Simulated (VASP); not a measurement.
A run of VASP 6.6.1:

File INCAR:

```
SYSTEM = BN
  PREC = Accurate
  ENCUT = 520
  EDIFF = 1E-7
  ISMEAR = 0
  SIGMA = 0.02
  LREAL = .FALSE.
  LASPH = .TRUE.
  NELM = 120
  ALGO = Normal
  ISIF = 2
  LWAVE = .FALSE.
  LCHARG = .FALSE.
  GGA = PS
  IBRION = 2
  NSW = 60
  EDIFFG = -0.002
  GGA_COMPAT = .FALSE.
  NELMIN = 4
```

File KPOINTS:

```
regular mesh
0
G
  9 9 9
  0 0 0
```

POSCAR

```
BN
1.0
   -0.0072101940      1.7683000670      1.7683000670
    1.7683000670     -0.0072101940      1.7683000670
    1.7683000670      1.7683000670     -0.0072101940
B N
1 1
Direct
    0.0002206785      0.0002206785      0.0002206785
    0.2497793215      0.2497793215      0.2497793215
```

Potentials or basis: VASP PAW PBE potentials, release 64 (B, N).

Launch:

```bash
$ cat potpaw_PBE.64/B/POTCAR potpaw_PBE.64/N/POTCAR > POTCAR
$ mpirun -np 1 vasp_std > vasp.out
```

Hardware: 1 thread of AMD EPYC 7R43 64-Core Processor (Zen 3), on a shared host.

Q: How long does it take, and how much memory?

A: Wall time 24 s on 1 thread of AMD EPYC 7R43 64-Core Processor (Zen 3) (shared host), peak memory 0.08 GiB. Counts: scf iterations 23, k points 85, ion steps 3.
